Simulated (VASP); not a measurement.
# ZrS2 in VASP: single point with LDA

Aim: the single point of ZrS2 with LDA.

Program: VASP 6.6.1. These are calculated values, not measurements. Logs are shortened: lines on timing, memory, paths and dates and some standing lists are left out, and cuts for length are marked.

**1. The cell of the first run**

The cell holds a slab with vacuum, 9 atoms: a = 6.309 Å, b = 6.309 Å, c = 24.100 Å, α = 90.00°, β = 90.00°, γ = 120.00°.

**2. Single point, LDA**

INCAR reads:

```
SYSTEM = ZrS2
  PREC = Accurate
  ENCUT = 400
  EDIFF = 1E-6
  ISMEAR = 0
  SIGMA = 0.04
  LREAL = .FALSE.
  LASPH = .TRUE.
  NELM = 120
  ALGO = Normal
  ISIF = 2
  LWAVE = .FALSE.
  LCHARG = .TRUE.
  LDIPOL = .TRUE.
  IDIPOL = 3
  DIPOL = 0.5 0.5 0.635
  LELF = .TRUE.
  LVHAR = .TRUE.
  LVACPOTAV = .TRUE.
  NBANDS = 46
  GGA_COMPAT = .FALSE.
  NELMDL = -8
```

KPOINTS reads:

```
Automatic mesh
0
G
  6 6 1
  0 0 0
```

POSCAR reads:

```
ZrS2
1.0
    6.3087616315      0.0000000000      0.0000000000
   -3.1543808158      5.4635478393      0.0000000000
    0.0000000000      0.0000000000     24.1000000000
S Zr
6 3
Direct
    0.6666670000      0.6666670000      0.5753621166
    0.3347298425      0.9986844032      0.5753595080
    1.0027021636      0.3344602492      0.5753589106
    0.3347207779      0.3322225930      0.6936685631
    1.0002986272      0.6665568047      0.6937095502
    0.6690858569      1.0010312885      0.6936681224
    0.3346326961      0.6666086191      0.6354262945
    0.0013617070     -0.0001462961      0.6343510569
    0.6680998676      0.3333497272      0.6342218769
```

Potentials or basis: VASP PAW LDA potentials, release 64 (S, Zr_sv).

Started as:

```
$ cat potpaw_LDA.64/S/POTCAR potpaw_LDA.64/Zr_sv/POTCAR > POTCAR
$ mpirun -np 1 vasp_std > vasp.out
```

OUTCAR:

```text
SYSTEM = ZrS2
   PREC = Accurate
   ENCUT = 400
   EDIFF = 1E-6
   ISMEAR = 0
   LREAL = .FALSE.
   LASPH = .TRUE.
   NELM = 120
   ISIF = 2
   NELMDL = -8

 ion  position               nearest neighbor table
   1  0.667  0.667  0.575-   9 2.54   8 2.54   7 2.55
   2  0.335  0.999  0.575-   9 2.54   8 2.54   7 2.55
   3  0.003  0.334  0.575-   9 2.54   8 2.54   7 2.55
   4  0.335  0.332  0.694-   7 2.53   8 2.54   9 2.54
   5  0.000  0.667  0.694-   7 2.53   8 2.54   9 2.54
   6  0.669  0.001  0.694-   7 2.53   8 2.54   9 2.54
   7  0.335  0.667  0.635-   5 2.53   4 2.53   6 2.53   1 2.55   2 2.55   3 2.55   8 3.64   9 3.64
                             8 3.64   9 3.64   9 3.64   8 3.64
   8  0.001  1.000  0.634-   6 2.54   4 2.54   5 2.54   1 2.54   3 2.54   2 2.54   9 3.64   7 3.64
                             9 3.64   7 3.64   9 3.64   7 3.64
   9  0.668  0.333  0.634-   2 2.54   1 2.54   3 2.54   5 2.54   6 2.54   4 2.54   8 3.64   7 3.64
                             8 3.64   7 3.64   8 3.64   7 3.64

  LATTYP: Found a hexagonal cell.
 ALAT       =     6.3087616315
 C/A-ratio  =     3.8200841001

  Lattice vectors:

 A1 = (   6.3087616315,   0.0000000000,   0.0000000000)
 A2 = (  -3.1543808158,   5.4635478393,   0.0000000000)
 A3 = (   0.0000000000,   0.0000000000,  24.1000000000)

Analysis of symmetry for initial positions (statically):
=====================================================================
 Subroutine PRICEL returns:
 Original cell was already a primitive cell.

 Routine SETGRP: Setting up the symmetry group for a
 hexagonal supercell.

 Subroutine GETGRP returns: Found  1 space group operations
 (whereof  1 operations were pure point group operations)
 out of a pool of 24 trial point group operations.

The static configuration has the point symmetry C_1 .

Analysis of symmetry for dynamics (positions and initial velocities):
=====================================================================
 Subroutine PRICEL returns:
 Original cell was already a primitive cell.

 Routine SETGRP: Setting up the symmetry group for a
 hexagonal supercell.

 Subroutine GETGRP returns: Found  1 space group operations
 (whereof  1 operations were pure point group operations)
 out of a pool of 24 trial point group operations.

The dynamic configuration has the point symmetry C_1 .

 Subroutine INISYM returns: Found  1 space group operations
 (whereof  1 operations are pure point group operations),
 and found     1 'primitive' translations

----------------------------------------------------------------------------------------

                                     Primitive cell

  volume of cell :     830.6841

  direct lattice vectors                    reciprocal lattice vectors
     6.308761632  0.000000000  0.000000000     0.158509714  0.091515626  0.000000000
    -3.154380816  5.463547839  0.000000000     0.000000000  0.183031252  0.000000000
     0.000000000  0.000000000 24.100000000     0.000000000  0.000000000  0.041493776

  length of vectors
     6.308761632  6.308761632 24.100000000     0.183031252  0.183031252  0.041493776

  position of ions in fractional coordinates (direct lattice)
     0.666667000  0.666667000  0.575362117
     0.334729843  0.998684403  0.575359508
     0.002702164  0.334460249  0.575358911
     0.334720778  0.332222593  0.693668563
     0.000298627  0.666556805  0.693709550
     0.669085857  0.001031289  0.693668122
     0.334632696  0.666608619  0.635426295
     0.001361707  0.999853704  0.634351057
     0.668099868  0.333349727  0.634221877

  ion indices of the primitive-cell ions
   primitive index   ion index
                 1           1
                 2           2
                 3           3
                 4           4
                 5           5
                 6           6
                 7           7
                 8           8
                 9           9

----------------------------------------------------------------------------------------

 KPOINTS: Automatic mesh

Automatic generation of k-mesh.
 Grid dimensions read from file:
 generate k-points for:    6    6    1

 Generating k-lattice:

  Cartesian coordinates                     Fractional coordinates (reciprocal lattice)
     0.026418286  0.015252604  0.000000000     0.166666667  0.000000000  0.000000000
     0.000000000  0.030505209  0.000000000     0.000000000  0.166666667  0.000000000
     0.000000000  0.000000000  0.041493776     0.000000000  0.000000000  1.000000000

  Length of vectors
     0.030505209  0.030505209  0.041493776

  Shift w.r.t. Gamma in fractional coordinates (k-lattice)
     0.000000000  0.000000000  0.000000000

 Subroutine IBZKPT returns following result:
 ===========================================

 Found     20 irreducible k-points:

 Following reciprocal coordinates:
            Coordinates               Weight
  0.000000  0.000000  0.000000      1.000000
  0.166667 -0.000000  0.000000      2.000000
  0.000000  0.166667  0.000000      2.000000
 -0.166667  0.166667  0.000000      2.000000
  0.333333 -0.000000  0.000000      2.000000
  0.000000  0.333333  0.000000      2.000000
[... 12 lines left out ...]
  0.500000 -0.166667  0.000000      2.000000
  0.333333  0.333333  0.000000      2.000000
   k-points           NKPTS =     20   k-points in BZ     NKDIM =     20   number of bands    NBANDS=     46
   number of dos      NEDOS =    301   number of ions     NIONS =      9
   total plane-waves  NPLWV = 282240
   dimension x,y,z NGX =    42 NGY =   42 NGZ =  160
   dimension x,y,z NGXF=    84 NGYF=   84 NGZF=  320
   ions per type =               6   3
   NGX,Y,Z   is equivalent  to a cutoff of  11.07, 11.07, 11.04 a.u.
   NGXF,Y,Z  is equivalent  to a cutoff of  22.14, 22.14, 22.07 a.u.
 SYSTEM =  ZrS2
   PREC   = accura    normal or accurate (medium, high low for compatibility)
   ISTART =      0    job   : 0-new  1-cont  2-samecut
   ICHARG =      2    charge: 1-file 2-atom 10-const
   ISPIN  =      1    spin polarized calculation?
   LNONCOLLINEAR =      F non collinear calculations
   LSORBIT =      F    spin-orbit coupling
   LASPH  =      T    aspherical Exc in radial PAW
   ENCUT  =  400.0 eV  29.40 Ry    5.42 a.u.  10.29 10.29 39.30*2*pi/ulx,y,z
   NELM   =    120;   NELMIN=  2; NELMDL= -8     # of ELM steps
   EDIFF  = 0.1E-05   stopping-criterion for ELM
   LREAL  =      F    real-space projection
   EDIFFG = 0.1E-04   stopping-criterion for IOM
   NSW    =      0    number of steps for IOM
   IBRION =     -1    ionic relax: 0-MD 1-quasi-New 2-CG
   NFREE  =      0    steps in history (QN), initial steepest desc. (CG)
   ISIF   =      2    stress and relaxation
   ISYM   =      2    0-nonsym 1-usesym 2-fastsym
   POTIM  = 0.5000    time-step for ionic-motion
   TEBEG  =    0.0;   TEEND  =   0.0 temperature during run
   PSTRESS=    0.0 pullay stress
   NELECT =      72.0000    total number of electrons
   NUPDOWN=      -1.0000    fix difference up-down
   EMIN   =  10.00;   EMAX   =-10.00  energy-range for DOS
   EFERMI =   0.00;   METHOD = LEGACY
   ISMEAR =     0;   SIGMA  =   0.04  broadening in eV -4-tet -1-fermi 0-gaus
   EFERMI_NEDOS =   21; number of points for ismear=-14 and -15
   IALGO  =     38    algorithm
   IMIX   =      4    mixing-type and parameters
     AMIX     =   0.40;   BMIX     =  1.00
     AMIX_MAG =   1.60;   BMIX_MAG =  1.00
  volume/ion in A,a.u.               =      92.30       622.86
  Fermi-wavevector in a.u.,A,eV,Ry     =   0.724503  1.369113  7.141766  0.524905
  Thomas-Fermi vector in A             =   1.814989
   LORBIT       =      0    0 simple, 1 ext, 2 COOP (PROOUT), +10 PAW based schemes
   GGA     = CA    functional components
   LHFCALC =     F    Hartree Fock is set to
   AEXX    =    0.0000 exact exchange contribution
   IVDW    =     0    specifies the selected vdW correction
   LEPSILON=     F    determine dielectric tensor
   LRPA    =     F    only Hartree local field effects (RPA)
 non-spin polarized calculation
 Gauss-broadening in eV      SIGMA  =   0.04
  energy-cutoff  :      400.00
  volume of cell :      830.68
 maximum number of plane-waves:     15126
 NGX is ok and might be reduce to    42
   NGX = 21   NGY = 21   NGZ = 79

 number of electron      72.0000019 magnetization

 dipolmoment           0.000000      0.000000     -0.004221 electrons x Angstroem

 Free energy of the ion-electron system (eV)
  ---------------------------------------------------
  ext. energy  EPLUGINS =         0.00000000
  ---------------------------------------------------
  free energy    TOTEN  =       -69.72573177 eV

  energy without entropy =      -69.72573177  energy(sigma->0) =      -69.72573177

 E-fermi :  -3.5349     XC(G=0):  -2.8092

 val. band max:       -3.8771949646   @ k =   0.0000   0.0000   0.0000
 cond. band min:      -2.8023255187   @ k =   0.0000   0.5000   0.0000
 fundamental gap:      1.0748694459
 Fermi energy:        -3.5348594317

 k-point     1 :       0.0000    0.0000    0.0000
  band No.  band energies     occupation
      1     -52.3640      2.00000
      2     -52.3404      2.00000
      3     -52.3370      2.00000
      4     -30.6516      2.00000
      5     -30.6512      2.00000
      6     -30.6490      2.00000
[... 38 lines left out ...]
     45      -0.6984      0.00000
     46       1.6630      0.00000

 k-point     2 :       0.1667   -0.0000    0.0000
  band No.  band energies     occupation
      1     -52.3620      2.00000
      2     -52.3414      2.00000
      3     -52.3380      2.00000
      4     -30.6981      2.00000
      5     -30.6848      2.00000
      6     -30.6063      2.00000
[... 38 lines left out ...]
     45      -0.4742      0.00000
     46       1.0175      0.00000

 k-point     3 :       0.0000    0.1667    0.0000
  band No.  band energies     occupation
      1     -52.3620      2.00000
      2     -52.3414      2.00000
      3     -52.3380      2.00000
      4     -30.6981      2.00000
      5     -30.6848      2.00000
      6     -30.6063      2.00000
[... 38 lines left out ...]
     45      -0.4742      0.00000
     46       1.0176      0.00000

 k-point     4 :      -0.1667    0.1667    0.0000
  band No.  band energies     occupation
      1     -52.3620      2.00000
      2     -52.3414      2.00000
      3     -52.3380      2.00000
      4     -30.6981      2.00000
      5     -30.6848      2.00000
      6     -30.6063      2.00000
[... 724 lines left out ...]
     45      -0.2680      0.00000
     46       0.7681      0.00000

 k-point    19 :       0.5000   -0.1667    0.0000
  band No.  band energies     occupation
      1     -52.3529      2.00000
      2     -52.3467      2.00000
      3     -52.3418      2.00000
      4     -30.7216      2.00000
      5     -30.6691      2.00000
      6     -30.6002      2.00000
[... 38 lines left out ...]
     45      -0.2680      0.00000
     46       0.7681      0.00000

 k-point    20 :       0.3333    0.3333    0.0000
  band No.  band energies     occupation
      1     -52.3490      2.00000
      2     -52.3486      2.00000
      3     -52.3439      2.00000
      4     -30.6723      2.00000
      5     -30.6706      2.00000
      6     -30.6704      2.00000
[... 38 lines left out ...]
     45      -0.4172      0.00000
     46       1.3676      0.00000

------------------------ aborting loop because EDIFF is reached ----------------------------------------

  FORCE on cell =-STRESS in cart. coord.  units (eV):
  Direction    XX          YY          ZZ          XY          YZ          ZX
  --------------------------------------------------------------------------------------
  -------------------------------------------------------------------------------------
  Total       -2.1461893     -2.1465400     -0.2244700      0.0000280      0.0000560     -0.0004527
  in kB       -4.1394505     -4.1401269     -0.4329452      0.0000540      0.0001081     -0.0008732
  external PRESSURE =      -2.9041742 kB  Pullay stress =       0.0000000 kB

 VOLUME and BASIS-vectors are now :
 -----------------------------------------------------------------------------
  energy-cutoff  :      400.00
  volume of cell :      830.68
      direct lattice vectors                 reciprocal lattice vectors
     6.308761632  0.000000000  0.000000000     0.158509714  0.091515626  0.000000000
    -3.154380816  5.463547839  0.000000000     0.000000000  0.183031252  0.000000000
     0.000000000  0.000000000 24.100000000     0.000000000  0.000000000  0.041493776

 POSITION                                       TOTAL-FORCE (eV/Angst)
 -----------------------------------------------------------------------------------
      2.10292      3.64237     13.86623         0.020673      0.001086      0.038060
     -1.03850      5.45636     13.86616        -0.011515      0.011663      0.038810
     -1.03797      1.82734     13.86615        -0.009220     -0.012764      0.039163
      1.06372      1.81511     16.71741         0.003211      0.000855      0.018377
     -2.10069      3.64176     16.71840        -0.001586     -0.002474      0.013669
      4.21785      0.00563     16.71740        -0.002218      0.001651      0.018438
      0.00838      3.64205     15.31377         0.003463     -0.000347     -0.065247
     -3.14533      5.46275     15.28786        -0.001759      0.004056     -0.054710
      3.16337      1.82127     15.28475        -0.001051     -0.003726     -0.046560
 -----------------------------------------------------------------------------------
    total drift:                               -0.001266      0.000052     -0.000634

  FREE ENERGIE OF THE ION-ELECTRON SYSTEM (eV)
  ---------------------------------------------------
  free  energy   TOTEN  =       -69.7257317696 eV

  energy  without entropy=      -69.7257317696  energy(sigma->0) =      -69.72573177

 vacuum level on the upper side and lower side of the slab         2.674         2.697
```

Wall time 38 min (1 thread of Intel Xeon 8259CL, shared host); peak memory 0.64 GiB.

What came out:

```yaml
Free_energy: -69.7257 eV
Largest_force: 0.065 eV/Å
Band_gap_on_the_k_mesh: 1.07 eV
```

Forces on the atoms (eV/Å):
```
S    0.021  0.001  0.038
S   -0.012  0.012  0.039
S   -0.009 -0.013  0.039
S    0.003  0.001  0.018
S   -0.002 -0.002  0.014
S   -0.002  0.002  0.018
Zr   0.003  0.000 -0.065
Zr  -0.002  0.004 -0.055
Zr  -0.001 -0.004 -0.047
```
